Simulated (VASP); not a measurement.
# Mn (Pm-3m) in VASP: a series of runs

Mn is run at these levels: RPBE; tasks: single point, relaxation of cell and atoms.

Program: VASP 6.6.1. These are calculated values, not measurements. Logs are shortened: lines on timing, memory, paths and dates and some standing lists are left out, and cuts for length are marked.

### 1 The cell of the first run

It takes space group Pm-3m (No. 221, cubic). Conventional cell: a = 2.333 Å, b = 2.333 Å, c = 2.333 Å, α = 90.00°, β = 90.00°, γ = 90.00°. Mn (site symmetry m-3m) has 6 Mn at 2.33 Å within 3.1 Å.

### 2 Single point, RPBE

The input, INCAR:

```
SYSTEM = Mn
ALGO = Normal
EDIFF = 1E-6
ENCUT = 520
GGA = RP
ISIF = 2
ISMEAR = -1
LASPH = .TRUE.
LCHARG = .FALSE.
LREAL = .FALSE.
LWAVE = .FALSE.
NBANDS = 12
NELM = 60
PREC = Accurate
SIGMA = 0.1
```

The input, KPOINTS:

```
k-points
0
G
  15 15 15
  0 0 0
```

The input, POSCAR:

```
Mn
1.0
    2.3327785364      0.0000000000      0.0000000000
    0.0000000000      2.3327785364      0.0000000000
    0.0000000000      0.0000000000      2.3327785364
Mn
1
Direct
    0.0000000000      0.0000000000      0.0000000000
```

Potentials or basis: VASP PAW PBE potentials, release 64 (Mn_pv).

Started as:

```sh
$ cat potpaw_PBE.64/Mn_pv/POTCAR > POTCAR
$ mpirun -np 1 vasp_std > vasp.out
```

OUTCAR:

```text
SYSTEM = Mn
   EDIFF = 1E-6
   ENCUT = 520
   GGA = RP
   ISIF = 2
   ISMEAR = -1
   LASPH = .TRUE.
   LREAL = .FALSE.
   NELM = 60
   PREC = Accurate

 ion  position               nearest neighbor table
   1  0.000  0.000  0.000-

  LATTYP: Found a simple cubic cell.
 ALAT       =     2.3327785364

  Lattice vectors:

 A1 = (   2.3327785364,   0.0000000000,   0.0000000000)
 A2 = (   0.0000000000,   2.3327785364,   0.0000000000)
 A3 = (   0.0000000000,   0.0000000000,   2.3327785364)

Analysis of symmetry for initial positions (statically):
=====================================================================
 Subroutine PRICEL returns:
 Original cell was already a primitive cell.

 Routine SETGRP: Setting up the symmetry group for a
 simple cubic supercell.

 Subroutine GETGRP returns: Found 48 space group operations
 (whereof 48 operations were pure point group operations)
 out of a pool of 48 trial point group operations.

The static configuration has the point symmetry O_h .

Analysis of symmetry for dynamics (positions and initial velocities):
=====================================================================
 Subroutine PRICEL returns:
 Original cell was already a primitive cell.

 Routine SETGRP: Setting up the symmetry group for a
 simple cubic supercell.

 Subroutine GETGRP returns: Found 48 space group operations
 (whereof 48 operations were pure point group operations)
 out of a pool of 48 trial point group operations.

The dynamic configuration has the point symmetry O_h .

 Subroutine INISYM returns: Found 48 space group operations
 (whereof 48 operations are pure point group operations),
 and found     1 'primitive' translations

----------------------------------------------------------------------------------------

                                     Primitive cell

  volume of cell :      12.6946

  direct lattice vectors                    reciprocal lattice vectors
     2.332778536  0.000000000  0.000000000     0.428673354  0.000000000  0.000000000
     0.000000000  2.332778536  0.000000000     0.000000000  0.428673354  0.000000000
     0.000000000  0.000000000  2.332778536     0.000000000  0.000000000  0.428673354

  length of vectors
     2.332778536  2.332778536  2.332778536     0.428673354  0.428673354  0.428673354

  position of ions in fractional coordinates (direct lattice)
     0.000000000  0.000000000  0.000000000

  ion indices of the primitive-cell ions
   primitive index   ion index
                 1           1

----------------------------------------------------------------------------------------

 KPOINTS: k-points

Automatic generation of k-mesh.
 Grid dimensions read from file:
 generate k-points for:   15   15   15

 Generating k-lattice:

  Cartesian coordinates                     Fractional coordinates (reciprocal lattice)
     0.028578224  0.000000000  0.000000000     0.066666667  0.000000000  0.000000000
     0.000000000  0.028578224  0.000000000     0.000000000  0.066666667  0.000000000
     0.000000000  0.000000000  0.028578224     0.000000000  0.000000000  0.066666667

  Length of vectors
     0.028578224  0.028578224  0.028578224

  Shift w.r.t. Gamma in fractional coordinates (k-lattice)
     0.000000000  0.000000000  0.000000000

 Subroutine IBZKPT returns following result:
 ===========================================

 Found    120 irreducible k-points:

 Following reciprocal coordinates:
            Coordinates               Weight
  0.000000  0.000000  0.000000      1.000000
  0.066667  0.000000  0.000000      6.000000
  0.133333  0.000000  0.000000      6.000000
  0.200000  0.000000  0.000000      6.000000
  0.266667  0.000000  0.000000      6.000000
  0.333333  0.000000  0.000000      6.000000
[... 16 lines left out ...]
  0.266667  0.200000  0.000000     24.000000
  0.333333  0.200000  0.000000     24.000000
 [... further k-points ...]
   k-points           NKPTS =    120   k-points in BZ     NKDIM =    120   number of bands    NBANDS=     12
   number of dos      NEDOS =    301   number of ions     NIONS =      1
   total plane-waves  NPLWV =   5832
   dimension x,y,z NGX =    18 NGY =   18 NGZ =   18
   dimension x,y,z NGXF=    36 NGYF=   36 NGZF=   36
   ions per type =               1
   NGX,Y,Z   is equivalent  to a cutoff of  12.83, 12.83, 12.83 a.u.
   NGXF,Y,Z  is equivalent  to a cutoff of  25.66, 25.66, 25.66 a.u.
 SYSTEM =  Mn
   PREC   = accura    normal or accurate (medium, high low for compatibility)
   ISTART =      0    job   : 0-new  1-cont  2-samecut
   ICHARG =      2    charge: 1-file 2-atom 10-const
   ISPIN  =      1    spin polarized calculation?
   LNONCOLLINEAR =      F non collinear calculations
   LSORBIT =      F    spin-orbit coupling
   LASPH  =      T    aspherical Exc in radial PAW
   ENCUT  =  520.0 eV  38.22 Ry    6.18 a.u.   4.34  4.34  4.34*2*pi/ulx,y,z
   NELM   =     60;   NELMIN=  2; NELMDL= -5     # of ELM steps
   EDIFF  = 0.1E-05   stopping-criterion for ELM
   LREAL  =      F    real-space projection
   EDIFFG = 0.1E-04   stopping-criterion for IOM
   NSW    =      0    number of steps for IOM
   IBRION =     -1    ionic relax: 0-MD 1-quasi-New 2-CG
   NFREE  =      0    steps in history (QN), initial steepest desc. (CG)
   ISIF   =      2    stress and relaxation
   ISYM   =      2    0-nonsym 1-usesym 2-fastsym
   POTIM  = 0.5000    time-step for ionic-motion
   TEBEG  =    0.0;   TEEND  =   0.0 temperature during run
   PSTRESS=    0.0 pullay stress
   NELECT =      13.0000    total number of electrons
   NUPDOWN=      -1.0000    fix difference up-down
   EMIN   =  10.00;   EMAX   =-10.00  energy-range for DOS
   EFERMI =   0.00;   METHOD = LEGACY
   ISMEAR =    -1;   SIGMA  =   0.10  broadening in eV -4-tet -1-fermi 0-gaus
   EFERMI_NEDOS =   21; number of points for ismear=-14 and -15
   IALGO  =     38    algorithm
   IMIX   =      4    mixing-type and parameters
     AMIX     =   0.40;   BMIX     =  1.00
     AMIX_MAG =   1.60;   BMIX_MAG =  1.00
  volume/ion in A,a.u.               =      12.69        85.67
  Fermi-wavevector in a.u.,A,eV,Ry     =   1.650121  3.118276 37.047291  2.722899
  Thomas-Fermi vector in A             =   2.739125
   LORBIT       =      0    0 simple, 1 ext, 2 COOP (PROOUT), +10 PAW based schemes
   GGA     = RP    functional components
   LHFCALC =     F    Hartree Fock is set to
   AEXX    =    0.0000 exact exchange contribution
   IVDW    =     0    specifies the selected vdW correction
   LEPSILON=     F    determine dielectric tensor
   LRPA    =     F    only Hartree local field effects (RPA)
 non-spin polarized calculation
  energy-cutoff  :      520.00
  volume of cell :       12.69
 maximum number of plane-waves:       353
 NGX is ok and might be reduce to    18

 number of electron      12.9999967 magnetization

 Free energy of the ion-electron system (eV)
  ---------------------------------------------------
  ext. energy  EPLUGINS =         0.00000000
  ---------------------------------------------------
  free energy    TOTEN  =        -7.53956827 eV

  energy without entropy =       -7.47183424  energy(sigma->0) =       -7.50570125

 E-fermi :   8.7650     XC(G=0): -12.7996

 val. band max:        8.7636977082   @ k =   0.4000   0.0000   0.0000
 cond. band min:       8.7710700635   @ k =   0.4667   0.3333   0.2667
 fundamental gap:      0.0073723552
 Fermi energy:         8.7649770341

 k-point     1 :       0.0000    0.0000    0.0000
  band No.  band energies     occupation
      1     -39.0600      2.00000
      2     -39.0600      2.00000
      3     -39.0600      2.00000
      4       1.0530      2.00000
      5       5.3784      2.00000
      6       5.3784      2.00000
      7      10.2643      0.00000
      8      10.2643      0.00000
      9      10.2643      0.00000
     10      28.3347      0.00000
     11      28.3347      0.00000
     12      28.3347      0.00000

 k-point     2 :       0.0667    0.0000    0.0000
  band No.  band energies     occupation
      1     -39.0917      2.00000
      2     -39.0574      2.00000
      3     -39.0574      2.00000
      4       1.1912      2.00000
      5       5.4052      2.00000
      6       5.4658      2.00000
      7      10.1837      0.00000
      8      10.1838      0.00000
      9      10.2706      0.00000
     10      26.8889      0.00000
     11      28.5392      0.00000
     12      28.5392      0.00000

 k-point     3 :       0.1333    0.0000    0.0000
  band No.  band energies     occupation
      1     -39.1805      2.00000
      2     -39.0498      2.00000
      3     -39.0498      2.00000
      4       1.5937      2.00000
      5       5.4817      2.00000
      6       5.7188      2.00000
      7       9.9617      0.00001
      8       9.9617      0.00001
      9      10.2883      0.00000
     10      24.3694      0.00000
     11      29.1339      0.00000
     12      29.1339      0.00000
[... 286 lines left out ...]
 k-point    23 :       0.2667    0.2000    0.0000
  band No.  band energies     occupation
      1     -39.4301      2.00000
      2     -39.2685      2.00000
      3     -39.0050      2.00000
      4       3.9374      2.00000
      5       6.1495      2.00000
      6       7.0795      2.00000
      7       8.9480      0.27643
      8       9.3870      0.00397
      9       9.7915      0.00007
     10      20.2954      0.00000
     11      24.1513      0.00000
     12      32.8747      0.00000

 k-point    24 :       0.3333    0.2000    0.0000
  band No.  band energies     occupation
      1     -39.5668      2.00000
      2     -39.2541      2.00000
      3     -38.9929      2.00000
      4       4.6213      2.00000
      5       6.2292      2.00000
      6       7.2974      2.00000
      7       9.0969      0.06983
      8       9.2584      0.01428
      9       9.8285      0.00005
     10      18.1731      0.00000
     11      25.0477      0.00000
     12      32.5779      0.00000

 [... further k-points ...]
[... 5 lines left out ...]
  --------------------------------------------------------------------------------------
  -------------------------------------------------------------------------------------
  Total       -0.5476213     -0.5476213     -0.5476213      0.0000000     -0.0000000      0.0000000
  in kB      -69.1146968    -69.1146968    -69.1146968      0.0000000     -0.0000000      0.0000000
  external PRESSURE =     -69.1146968 kB  Pullay stress =       0.0000000 kB

 VOLUME and BASIS-vectors are now :
 -----------------------------------------------------------------------------
  energy-cutoff  :      520.00
  volume of cell :       12.69
      direct lattice vectors                 reciprocal lattice vectors
     2.332778536  0.000000000  0.000000000     0.428673354  0.000000000  0.000000000
     0.000000000  2.332778536  0.000000000     0.000000000  0.428673354  0.000000000
     0.000000000  0.000000000  2.332778536     0.000000000  0.000000000  0.428673354

 POSITION                                       TOTAL-FORCE (eV/Angst)
 -----------------------------------------------------------------------------------
      0.00000      0.00000      0.00000         0.000000      0.000000      0.000000
 -----------------------------------------------------------------------------------
    total drift:                               -0.000000      0.000000      0.000000

  FREE ENERGIE OF THE ION-ELECTRON SYSTEM (eV)
  ---------------------------------------------------
  free  energy   TOTEN  =        -7.5395682650 eV

  energy  without entropy=       -7.4718342356  energy(sigma->0) =       -7.50570125
```

Wall time 13 s (1 thread of Intel Xeon Platinum 8259CL at 2.50GHz (Skylake/Cascade Lake), shared host); peak memory 0.13 GiB.

What came out:

```yaml
Free_energy: -7.5396 eV
Pressure: -6.9 GPa
```

Levels at points of the mesh, in eV from the Fermi level:
| k point | band 2 | band 3 | band 4 | band 5 | band 6 | band 7 | band 8 | band 9 | band 10 | band 11 |
| --- | --- | --- | --- | --- | --- | --- | --- | --- | --- | --- |
| (0.00, 0.00, 0.00) | -47.82 | -47.82 | -7.71 | -3.39 | -3.39 | 1.50 | 1.50 | 1.50 | 19.57 | 19.57 |

Caveat: the PAW data sets were made with another functional, which shifts forces and pressure a little; the run has no spin polarisation. Spin polarisation is off, so any magnetic state and its effect on volume and gap are missing.

### 3 Single point, RPBE (volume scaled by 1.08)

The input, INCAR:

```
SYSTEM = Mn
PREC = Accurate ; ENCUT = 520
EDIFF = 1E-6 ; ISMEAR = -1
SIGMA = 0.1 ; LREAL = .False.
LASPH = .True. ; NELM = 80
ALGO = Normal ; ISIF = 2
LWAVE = .False. ; LCHARG = .False.
GGA = RP ; NBANDS = 12
```

The input, KPOINTS:

```
regular mesh
0
Gamma
  15 15 15
  0 0 0
```

The input, POSCAR:

```
Mn
1.0
    2.3623105137      0.0000000000      0.0000000000
    0.0000000000      2.3623105137      0.0000000000
    0.0000000000      0.0000000000      2.3623105137
Mn
1
Direct
    0.0000000000      0.0000000000      0.0000000000
```

Potentials or basis: VASP PAW PBE potentials, release 64 (Mn_pv).

Started as:

```sh
$ cat potpaw_PBE.64/Mn_pv/POTCAR > POTCAR
$ mpirun -np 1 vasp_std > vasp.out
```

Wall time 12 s (1 thread of Intel Xeon Platinum 8259CL at 2.50GHz (Skylake/Cascade Lake), shared host); peak memory 0.13 GiB.

The run converged. Its results:

```yaml
Free_energy: -7.5097 eV
Pressure: -12.6 GPa
```

Levels at points of the mesh, in eV from the Fermi level:
```csv
k point,band 4,band 5,band 6,band 7,band 8,band 9
"(0.00, 0.00, 0.00)",-7.53,-3.22,-3.22,1.42,1.42,1.42
```

Caveat: the cell differs from its parent crystal (volume scaled by 1.08); the PAW data sets were made with another functional, which shifts forces and pressure a little; the run has no spin polarisation. Spin polarisation is off, so any magnetic state and its effect on volume and gap are missing.

### 4 Single point, RPBE (volume scaled by 1.12)

The input, INCAR:

```
SYSTEM = Mn
  ALGO = Normal
  EDIFF = 1E-6
  ENCUT = 520
  GGA = RP
  ISIF = 2
  ISMEAR = -1
  LASPH = .True.
  LCHARG = .False.
  LREAL = .False.
  LWAVE = .False.
  NBANDS = 12
  NELM = 100
  PREC = Accurate
  SIGMA = 0.1
```

The input, KPOINTS:

```
k-points
0
Gamma
  15 15 15
  0 0 0
```

The input, POSCAR:

```
Mn
1.0
    2.3911220180      0.0000000000      0.0000000000
    0.0000000000      2.3911220180      0.0000000000
    0.0000000000      0.0000000000      2.3911220180
Mn
1
Direct
    0.0000000000      0.0000000000      0.0000000000
```

Started as:

```sh
$ cat potpaw_PBE.64/Mn_pv/POTCAR > POTCAR
$ mpirun -np 1 vasp_std > vasp.out
```

Run time: 10 s. Hardware: 1 thread of Intel Xeon Platinum 8259CL at 2.50GHz (Skylake/Cascade Lake), shared host; peak memory 0.13 GiB.

Results (log left out):

| Property | Result |
| --- | --- |
| Free energy | -7.4643 eV |
| Pressure | -17.2 GPa |

Levels at points of the mesh, in eV from the Fermi level:
```tsv
k point	band 4	band 5	band 6	band 7	band 8	band 9
(0.00, 0.00, 0.00)	-7.35	-3.07	-3.07	1.35	1.35	1.35
```

Caveat: the cell differs from its parent crystal (volume scaled by 1.12); the PAW data sets were made with another functional, which shifts forces and pressure a little; the run has no spin polarisation.

### 5 Relaxation of cell and atoms, RPBE

The input, INCAR:

```
SYSTEM = Mn
ALGO = Normal ; EDIFF = 1E-6
EDIFFG = -0.01 ; ENCUT = 600
GGA = RP ; IBRION = 2
ISIF = 3 ; ISMEAR = -1
LASPH = .TRUE. ; LCHARG = .FALSE.
LREAL = .FALSE. ; LWAVE = .FALSE.
NELM = 80 ; NSW = 80
PREC = Accurate ; SIGMA = 0.1
```

The input, KPOINTS:

```
k-points
0
G
  13 13 13
  0 0 0
```

The input, POSCAR:

```
Mn
1.0
    2.3324620846      0.0000000000      0.0000000000
    0.0000000000      2.3324620846      0.0000000000
    0.0000000000      0.0000000000      2.3324620846
Mn
1
Direct
    0.0000000000      0.0000000000      0.0000000000
```

Started as:

```sh
$ cat potpaw_PBE.64/Mn_pv/POTCAR > POTCAR
$ mpirun -np 1 vasp_std > vasp.out
```

Run time: 23 s. Hardware: 1 thread of Intel Xeon Platinum 8259CL at 2.50GHz (Skylake/Cascade Lake), shared host; peak memory 0.14 GiB.

The run converged. Its results:

- Free energy: -7.5487 eV
- Relaxed volume: 12.22 Å³/atom
- Relaxed cell: a = 2.303 Å, b = 2.303 Å, c = 2.303 Å, α = 90.00°, β = 90.00°, γ = 90.00°
- Space group after relaxing (to 0.05 Å): Pm-3m (No. 221)
- Energy gained by relaxing: 10.3 meV/atom
- Ionic steps: 3
- Pressure after relaxing: 0.0 GPa

Step by step:
| step | energy change (eV) | largest force (eV/Å) | pressure (GPa) | volume (Å³) |
| --- | --- | --- | --- | --- |
| 1 | 0.0000 | 0.0000 | -6.79 | 12.69 |
| 2 | 0.0027 | 0.0000 | 9.04 | 11.73 |
| 3 | -0.0103 | 0.0000 | 0.04 | 12.22 |

Final structure:
```cif
data_structure
_symmetry_space_group_name_H-M 'P 1'
_symmetry_Int_Tables_number 1
_cell_length_a 2.3033
_cell_length_b 2.3033
_cell_length_c 2.3033
_cell_angle_alpha 90.000
_cell_angle_beta 90.000
_cell_angle_gamma 90.000
_cell_volume 12.22
loop_
_atom_site_label
_atom_site_type_symbol
_atom_site_fract_x
_atom_site_fract_y
_atom_site_fract_z
_atom_site_occupancy
Mn1 Mn 0.00000 0.00000 0.00000 1
```

Levels at points of the mesh, in eV from the Fermi level:
```tsv
k point	band 2	band 3	band 4	band 5	band 6	band 7	band 8	band 9	band 10
(0.00, 0.00, 0.00)	-47.80	-47.80	-7.88	-3.55	-3.55	1.60	1.60	1.60	20.06
```

Caveat: the PAW data sets were made with another functional, which shifts forces and pressure a little; the run has no spin polarisation. Spin polarisation is off, so any magnetic state and its effect on volume and gap are missing.

[end of part 1 of 2]
